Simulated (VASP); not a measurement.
A run of VASP 6.6.1 is set up as follows.

INCAR

```
SYSTEM = BiS
PREC = Accurate
ENCUT = 500
EDIFF = 1E-6
ISMEAR = -1
SIGMA = 0.1
LREAL = .False.
LASPH = .True.
NELM = 120
ALGO = Normal
ISIF = 2
LWAVE = .False.
LCHARG = .False.
GGA = RE
NBANDS = 29
GGA_COMPAT = .False.
```

File KPOINTS:

```
Automatic mesh
0
Gamma
  4 4 2
  0 0 0.5
```

File POSCAR:

```
BiS
1.0
    2.9668510000      2.9466330000     -0.0033240000
    2.9758150000     -2.9560530000     -0.1175500000
    1.1899280000     -0.2243660000    -11.4667810000
Bi S
2 2
Direct
    0.8376690000      0.7703980000      0.3728240000
    0.1844270000      0.1518220000      0.6662350000
    0.8093230000      0.7637780000      0.6010360000
    0.2196180000      0.1999510000      0.4285430000
```

Potentials or basis: VASP PAW PBE potentials, release 64 (Bi_d, S).

Run with:

```bash
$ cat potpaw_PBE.64/Bi_d/POTCAR potpaw_PBE.64/S/POTCAR > POTCAR
$ mpirun -np 1 vasp_std > vasp.out
```

Problem. What does it give for the largest force?

Solution. 2.641 eV/Å.

Problem. Estimate the band gap on the k mesh.

Solution. Zero (bands 21 and 22 overlap by 0.75 eV).

Forces in eV/Å, atoms in the order of the input:
```
Bi  -0.404  0.007  0.566
Bi   1.173 -0.060 -0.258
S   -2.110  0.086 -1.585
S    1.342 -0.033  1.277
```

Caveat: the k points lie up to 0.38 Å⁻¹ apart, too coarse for converged energies and pressures of a metal; the PAW data sets were made with another functional, which shifts forces and pressure a little; spin-orbit coupling is left out, which moves the levels of the heavy elements.

Timing: the revPBE single point behind this (4 atoms in its input) took 2.4 min on one MPI rank of Intel Xeon 8259CL. The host was shared, so the time is rough.
